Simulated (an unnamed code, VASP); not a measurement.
**Two plane-wave programs on Pd**

```xyz
3
Lattice="4.4890 0.0000 0.0000 -2.2445 3.8876 0.0000 0.0000 0.0000 2.6625" Properties=species:S:1:pos:R:3 pbc="T T T"
Pd    2.2445    3.8876    0.0000
Pd    0.0000    2.5918    1.3312
Pd    2.2445    1.2959    1.3312
```

Alike in both runs: task single point; functional RPBE; k mesh 9 × 9 × 13; occupations fermi-dirac, width 0.05 eV; collinear spin.

|  | VASP | unnamed code |
| --- | --- | --- |
| version | VASP 6.6.1 | unnamed code |
| potentials or method | VASP PAW PBE potentials, release 64 (Pd) | plane waves (420 eV) with PAW, scalar-relativistic |
| plane-wave cutoff (eV) | 500 | 420 |
| valence electrons in the cell | 30 | 54 |

The unnamed code gave:

```
pressure (GPa)                                                : 6.6
traceless stress, the component that is largest in VASP (GPa) : 0.39
net moment per atom (μB)                                      : 0.10
size of the moment on the site where the two differ most (μB) : 0.10
```

Task: Estimate VASP's values.

Result: Pressure (GPa): 6.3; traceless stress, the component that is largest in VASP (GPa): 0.44; net moment per atom (μB): 0.11; size of the moment on the site where the two differ most (μB): 0.11.

VASP's potentials were made for PBE, not for RPBE. Site moments also hang on the region over which each program counts them. VASP's potentials hold 30 valence electrons a cell and the unnamed code's 54, so a difference there can come from the potentials and not from the codes.
